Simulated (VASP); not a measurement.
# B (Pm-3m) in VASP: a series of runs

Runs on B. Level: PBE. Tasks: single point.

All numbers are computed with VASP 6.6.1; they aren't measurements. Logs are shortened: lines on timing, memory, paths and dates and some standing lists are left out, and cuts for length are marked.

## Step 1: The cell of the first run

It takes space group Pm-3m (No. 221, cubic). The conventional cell has a = 1.886 Å, b = 1.886 Å, c = 1.886 Å, α = 90.00°, β = 90.00°, γ = 90.00°. B (site symmetry m-3m) has 6 B at 1.89 Å within 2.5 Å.

## Step 2: Single point, PBE

Contents of INCAR:

```
PREC = Accurate
ENCUT = 520
EDIFF = 1E-7
ISMEAR = -1
SIGMA = 0.05
LREAL = F
LASPH = T
NELM = 80
ALGO = Normal
ISIF = 2
LWAVE = F
LCHARG = F
GGA = PE
NBANDS = 8
```

Contents of KPOINTS:

```
Automatic mesh
0
Gamma
  5 5 5
```

Contents of POSCAR:

```
B
1.0
    1.8855081809      0.0000000000      0.0000000000
    0.0000000000      1.8855081809      0.0000000000
    0.0000000000      0.0000000000      1.8855081809
B
1
Direct
    0.0000000000      0.0000000000      0.0000000000
```

Potentials or basis: VASP PAW PBE potentials, release 64 (B).

Started as:

```sh
> cat potpaw_PBE.64/B/POTCAR > POTCAR
> mpirun -np 1 vasp_std > vasp.out
```

OUTCAR:

```text
PREC = Accurate
   ENCUT = 520
   EDIFF = 1E-7
   ISMEAR = -1
   LREAL = F
   LASPH = T
   NELM = 80
   ISIF = 2
   GGA = PE

 ion  position               nearest neighbor table
   1  0.000  0.000  0.000-

  LATTYP: Found a simple cubic cell.
 ALAT       =     1.8855081809

  Lattice vectors:

 A1 = (   1.8855081809,   0.0000000000,   0.0000000000)
 A2 = (   0.0000000000,   1.8855081809,   0.0000000000)
 A3 = (   0.0000000000,   0.0000000000,   1.8855081809)

Analysis of symmetry for initial positions (statically):
=====================================================================
 Subroutine PRICEL returns:
 Original cell was already a primitive cell.

 Routine SETGRP: Setting up the symmetry group for a
 simple cubic supercell.

 Subroutine GETGRP returns: Found 48 space group operations
 (whereof 48 operations were pure point group operations)
 out of a pool of 48 trial point group operations.

The static configuration has the point symmetry O_h .

Analysis of symmetry for dynamics (positions and initial velocities):
=====================================================================
 Subroutine PRICEL returns:
 Original cell was already a primitive cell.

 Routine SETGRP: Setting up the symmetry group for a
 simple cubic supercell.

 Subroutine GETGRP returns: Found 48 space group operations
 (whereof 48 operations were pure point group operations)
 out of a pool of 48 trial point group operations.

The dynamic configuration has the point symmetry O_h .

 Subroutine INISYM returns: Found 48 space group operations
 (whereof 48 operations are pure point group operations),
 and found     1 'primitive' translations

----------------------------------------------------------------------------------------

                                     Primitive cell

  volume of cell :       6.7032

  direct lattice vectors                    reciprocal lattice vectors
     1.885508181  0.000000000  0.000000000     0.530360998  0.000000000  0.000000000
     0.000000000  1.885508181  0.000000000     0.000000000  0.530360998  0.000000000
     0.000000000  0.000000000  1.885508181     0.000000000  0.000000000  0.530360998

  length of vectors
     1.885508181  1.885508181  1.885508181     0.530360998  0.530360998  0.530360998

  position of ions in fractional coordinates (direct lattice)
     0.000000000  0.000000000  0.000000000

  ion indices of the primitive-cell ions
   primitive index   ion index
                 1           1

----------------------------------------------------------------------------------------

 KPOINTS: Automatic mesh

Automatic generation of k-mesh.
 Grid dimensions read from file:
 generate k-points for:    5    5    5

 Generating k-lattice:

  Cartesian coordinates                     Fractional coordinates (reciprocal lattice)
     0.106072200  0.000000000  0.000000000     0.200000000  0.000000000  0.000000000
     0.000000000  0.106072200  0.000000000     0.000000000  0.200000000  0.000000000
     0.000000000  0.000000000  0.106072200     0.000000000  0.000000000  0.200000000

  Length of vectors
     0.106072200  0.106072200  0.106072200

  Shift w.r.t. Gamma in fractional coordinates (k-lattice)
     0.000000000  0.000000000  0.000000000

 Subroutine IBZKPT returns following result:
 ===========================================

 Found     10 irreducible k-points:

 Following reciprocal coordinates:
            Coordinates               Weight
  0.000000  0.000000  0.000000      1.000000
  0.200000  0.000000  0.000000      6.000000
  0.400000  0.000000  0.000000      6.000000
  0.200000  0.200000  0.000000     12.000000
  0.400000  0.200000  0.000000     24.000000
  0.400000  0.400000  0.000000     12.000000
  0.200000  0.200000  0.200000      8.000000
  0.400000  0.200000  0.200000     24.000000
  0.400000  0.400000  0.200000     24.000000
  0.400000  0.400000  0.400000      8.000000
   k-points           NKPTS =     10   k-points in BZ     NKDIM =     10   number of bands    NBANDS=      8
   number of dos      NEDOS =    301   number of ions     NIONS =      1
   total plane-waves  NPLWV =   2744
   dimension x,y,z NGX =    14 NGY =   14 NGZ =   14
   dimension x,y,z NGXF=    28 NGYF=   28 NGZF=   28
   ions per type =               1
   NGX,Y,Z   is equivalent  to a cutoff of  12.34, 12.34, 12.34 a.u.
   NGXF,Y,Z  is equivalent  to a cutoff of  24.69, 24.69, 24.69 a.u.
 SYSTEM =  unknown system
   PREC   = accura    normal or accurate (medium, high low for compatibility)
   ISTART =      0    job   : 0-new  1-cont  2-samecut
   ICHARG =      2    charge: 1-file 2-atom 10-const
   ISPIN  =      1    spin polarized calculation?
   LNONCOLLINEAR =      F non collinear calculations
   LSORBIT =      F    spin-orbit coupling
   LASPH  =      T    aspherical Exc in radial PAW
   ENCUT  =  520.0 eV  38.22 Ry    6.18 a.u.   3.51  3.51  3.51*2*pi/ulx,y,z
   NELM   =     80;   NELMIN=  2; NELMDL= -5     # of ELM steps
   EDIFF  = 0.1E-06   stopping-criterion for ELM
   LREAL  =      F    real-space projection
   EDIFFG = 0.1E-05   stopping-criterion for IOM
   NSW    =      0    number of steps for IOM
   IBRION =     -1    ionic relax: 0-MD 1-quasi-New 2-CG
   NFREE  =      0    steps in history (QN), initial steepest desc. (CG)
   ISIF   =      2    stress and relaxation
   ISYM   =      2    0-nonsym 1-usesym 2-fastsym
   POTIM  = 0.5000    time-step for ionic-motion
   TEBEG  =    0.0;   TEEND  =   0.0 temperature during run
   PSTRESS=    0.0 pullay stress
   NELECT =       3.0000    total number of electrons
   NUPDOWN=      -1.0000    fix difference up-down
   EMIN   =  10.00;   EMAX   =-10.00  energy-range for DOS
   EFERMI =   0.00;   METHOD = LEGACY
   ISMEAR =    -1;   SIGMA  =   0.05  broadening in eV -4-tet -1-fermi 0-gaus
   EFERMI_NEDOS =   21; number of points for ismear=-14 and -15
   IALGO  =     38    algorithm
   IMIX   =      4    mixing-type and parameters
     AMIX     =   0.40;   BMIX     =  1.00
     AMIX_MAG =   1.60;   BMIX_MAG =  1.00
  volume/ion in A,a.u.               =       6.70        45.24
  Fermi-wavevector in a.u.,A,eV,Ry     =   1.252238  2.366386 21.335291  1.568100
  Thomas-Fermi vector in A             =   2.386148
   LORBIT       =      0    0 simple, 1 ext, 2 COOP (PROOUT), +10 PAW based schemes
   GGA     = PE    functional components
   LHFCALC =     F    Hartree Fock is set to
   AEXX    =    0.0000 exact exchange contribution
   IVDW    =     0    specifies the selected vdW correction
   LEPSILON=     F    determine dielectric tensor
   LRPA    =     F    only Hartree local field effects (RPA)
 non-spin polarized calculation
  energy-cutoff  :      520.00
  volume of cell :        6.70
 maximum number of plane-waves:       187
 NGX is ok and might be reduce to    14
   NGX =  7   NGY =  7   NGZ =  7

 number of electron       3.0000000 magnetization

 Free energy of the ion-electron system (eV)
  ---------------------------------------------------
  ext. energy  EPLUGINS =         0.00000000
  ---------------------------------------------------
  free energy    TOTEN  =        -5.56055925 eV

  energy without entropy =       -5.55617252  energy(sigma->0) =       -5.55836589

 E-fermi :   6.5327     XC(G=0): -12.3833

 val. band max:        6.5201638844   @ k =   0.4000   0.4000   0.4000
 cond. band min:       7.1963926025   @ k =   0.4000   0.4000   0.2000
 fundamental gap:      0.6762287182
 Fermi energy:         6.5327290865

 k-point     1 :       0.0000    0.0000    0.0000
  band No.  band energies     occupation
      1      -8.7621      2.00000
      2      20.6065      0.00000
      3      20.6065      0.00000
      4      20.6065      0.00000
      5      31.0521      0.00000
      6      31.0521      0.00000
      7      40.1111      0.00000
      8      60.3156      0.00000

 k-point     2 :       0.2000    0.0000    0.0000
  band No.  band energies     occupation
      1      -7.4051      2.00000
      2      12.6870      0.00000
      3      21.6891      0.00000
      4      21.6891      0.00000
      5      32.6223      0.00000
      6      38.2584      0.00000
      7      41.3835      0.00000
      8      52.8196      0.00000

 k-point     3 :       0.4000    0.0000    0.0000
  band No.  band energies     occupation
      1      -3.4083      2.00000
      2       3.6348      2.00000
      3      23.9698      0.00000
      4      23.9698      0.00000
      5      36.8586      0.00000
      6      37.2153      0.00000
      7      44.7129      0.00000
      8      44.7129      0.00000

 k-point     4 :       0.2000    0.2000    0.0000
  band No.  band energies     occupation
      1      -6.0487      2.00000
      2      12.0605      0.00000
      3      16.3612      0.00000
      4      22.7394      0.00000
      5      35.3963      0.00000
      6      38.1515      0.00000
      7      44.3028      0.00000
      8      49.4248      0.00000

 k-point     5 :       0.4000    0.2000    0.0000
  band No.  band energies     occupation
      1      -2.0588      2.00000
      2       4.6603      2.00000
      3      18.1668      0.00000
      4      24.9249      0.00000
      5      28.6409      0.00000
      6      41.6579      0.00000
      7      46.2191      0.00000
      8      46.2217      0.00000

 k-point     6 :       0.4000    0.4000    0.0000
  band No.  band energies     occupation
      1       1.7209      2.00000
      2       5.8542      2.00000
      3      12.5572      0.00000
      4      19.1164      0.00000
      5      26.8432      0.00000
      6      45.3472      0.00000
      7      47.8386      0.00000
      8      49.6243      0.00000

 k-point     7 :       0.2000    0.2000    0.2000
  band No.  band energies     occupation
      1      -4.6948      2.00000
      2      13.3564      0.00000
      3      13.3564      0.00000
      4      20.7599      0.00000
      5      34.6375      0.00000
      6      41.1114      0.00000
      7      41.1114      0.00000
      8      48.4541      0.00000

 k-point     8 :       0.4000    0.2000    0.2000
  band No.  band energies     occupation
      1      -0.7196      2.00000
      2       5.7682      2.00000
      3      16.3484      0.00000
      4      23.0870      0.00000
      5      28.9811      0.00000
      6      32.6760      0.00000
      7      42.8606      0.00000
      8      50.4362      0.00000

 k-point     9 :       0.4000    0.4000    0.2000
  band No.  band energies     occupation
      1       3.0284      2.00000
      2       7.1964      0.00000
      3      12.2187      0.00000
      4      20.3011      0.00000
      5      25.3778      0.00000
      6      34.3016      0.00000
      7      35.6872      0.00000
      8      46.8809      0.00000

 k-point    10 :       0.4000    0.4000    0.4000
  band No.  band energies     occupation
      1       6.5202      1.12499
      2      10.3645      0.00000
      3      10.3645      0.00000
      4      22.0892      0.00000
      5      25.8585      0.00000
      6      26.0725      0.00000
      7      26.0725      0.00000
      8      36.0996      0.00000

------------------------ aborting loop because EDIFF is reached ----------------------------------------

  FORCE on cell =-STRESS in cart. coord.  units (eV):
  Direction    XX          YY          ZZ          XY          YZ          ZX
  --------------------------------------------------------------------------------------
  -------------------------------------------------------------------------------------
  Total        0.1462587      0.1462587      0.1462587      0.0000000     -0.0000000      0.0000000
  in kB       34.9580451     34.9580451     34.9580451      0.0000000     -0.0000000      0.0000000
  external PRESSURE =      34.9580451 kB  Pullay stress =       0.0000000 kB

 VOLUME and BASIS-vectors are now :
 -----------------------------------------------------------------------------
  energy-cutoff  :      520.00
  volume of cell :        6.70
      direct lattice vectors                 reciprocal lattice vectors
     1.885508181  0.000000000  0.000000000     0.530360998  0.000000000  0.000000000
     0.000000000  1.885508181  0.000000000     0.000000000  0.530360998  0.000000000
     0.000000000  0.000000000  1.885508181     0.000000000  0.000000000  0.530360998

 POSITION                                       TOTAL-FORCE (eV/Angst)
 -----------------------------------------------------------------------------------
      0.00000      0.00000      0.00000         0.000000      0.000000      0.000000
 -----------------------------------------------------------------------------------
    total drift:                                0.000000     -0.000000     -0.000000

  FREE ENERGIE OF THE ION-ELECTRON SYSTEM (eV)
  ---------------------------------------------------
  free  energy   TOTEN  =        -5.5605592534 eV

  energy  without entropy=       -5.5561725167  energy(sigma->0) =       -5.55836589
```

It took 1.2 s on 1 thread of Intel Xeon Platinum 8559C (Emerald Rapids), shared host; peak memory 0.1 GiB.

Results:

- Free energy: -5.5606 eV
- Pressure: 3.5 GPa

Levels at points of the mesh, in eV from the Fermi level:
| k point | band 1 | band 2 | band 3 | band 4 | band 5 |
| --- | --- | --- | --- | --- | --- |
| (0.00, 0.00, 0.00) | -15.29 | 14.07 | 14.07 | 14.07 | 24.52 |

Caveat: the k points lie up to 0.67 Å⁻¹ apart.

## Step 3: Single point, PBE

Contents of INCAR:

```
PREC     = Accurate       # precision mode
ENCUT    = 520            # plane-wave cutoff, eV
EDIFF    = 1E-6           # SCF threshold, eV
ISMEAR   = -1             # smearing method
SIGMA    = 0.05           # smearing width, eV
LREAL    = False          # projectors in reciprocal space
LASPH    = True           # aspherical terms in the spheres
NELM     = 100            # most SCF steps
ALGO     = Normal         # electronic algorithm
ISIF     = 2              # what is computed and relaxed
LWAVE    = False          # write WAVECAR
LCHARG   = True           # write CHGCAR
GGA      = PE             # functional
LELF     = True           # ELF
LVHAR    = True         
NBANDS   = 8              # bands
```

Contents of KPOINTS:

```
Automatic mesh
0
Gamma
  9 9 9
```

POSCAR is that of step 2.

Potentials or basis: VASP PAW PBE potentials, release 64 (B).

Started as:

```sh
> cat potpaw_PBE.64/B/POTCAR > POTCAR
> mpirun -np 1 vasp_std > vasp.out
```

It took 1.7 s on 1 thread of Intel Xeon Platinum 8559C (Emerald Rapids), shared host; peak memory 0.1 GiB.

Results (log left out):

| Property | Result |
| --- | --- |
| Free energy | -5.5582 eV |
| Pressure | 1.4 GPa |

Levels at points of the mesh, in eV from the Fermi level:
```csv
k point,band 1,band 2,band 3,band 4,band 5,band 6
"(0.00, 0.00, 0.00)",-15.88,13.50,13.50,13.50,23.93,23.93
```

Caveat: the k points lie up to 0.37 Å⁻¹ apart.

(Part 1 of 2 ends here.)
